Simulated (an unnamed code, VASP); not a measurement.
Sr3CuH2 in VASP and in the unnamed code

```xyz
6
Lattice="6.9381 0.0000 0.0000 -3.4691 6.0086 0.0000 0.0000 0.0000 3.3832" Properties=species:S:1:pos:R:3 pbc="T T T"
Sr    3.4691    0.0000    1.6916
Sr    1.7345    3.0043    1.6916
Sr   -1.7345    3.0043    1.6916
Cu    0.0000    0.0000    0.0000
H     0.0000    4.0057    0.0000
H     3.4691    2.0029    0.0000
```

Change from the starting cell: species swapped into the GdB2Rh3 type (P6/mmm, No. 191).

Alike in both runs: task relaxation of cell and atoms; functional PBE; k mesh 6 × 6 × 12; occupations gaussian, width 0.1 eV; no spin polarisation.

|  | VASP | unnamed code |
| --- | --- | --- |
| version | VASP 6.6.1 | unnamed code |
| potentials or method | VASP PAW PBE potentials, release 64 (Sr_sv, Cu, H) | scalar-relativistic, plane waves, PAW |
| plane-wave cutoff (eV) | 600 | 420 |
| valence electrons in the cell | 43 | 51 |

```csv
,VASP,unnamed code,unnamed code less VASP
"gap on the k mesh at the Fermi level, each at its own relaxed structure (eV)",none,none,-
relaxed volume (Å³/atom),24.09,23.94,-0.151
relaxed length of the cell vector where the two differ most in proportion (Å),3.420,3.413,-0.0072
```

A gap of «none» marks a metal or a gap that the smearing closes. VASP's potentials hold 43 valence electrons a cell and the unnamed code's 51, so a difference there can come from the potentials and not from the codes.

How long it took:

|  | VASP | unnamed code |
| --- | --- | --- |
| wall time | not given | 64 s |
| run on | 1 core | 1 thread |
| processor | virtual AMD Turin | Arm Neoverse V2 |
| launch command | `mpirun -np 1 vasp_std > vasp.out` | `dft run input.yaml --threads 1 --pin off --max-ram 2560MiB --backend cpu --events-out ev --progress --plain --runs-dir out` |

Each time is that of a single run on a host shared with other jobs, which can slow it. The unnamed code's time covers its whole relaxation, of 5 steps. The unnamed code was a development build. These times show the scale of the cost.
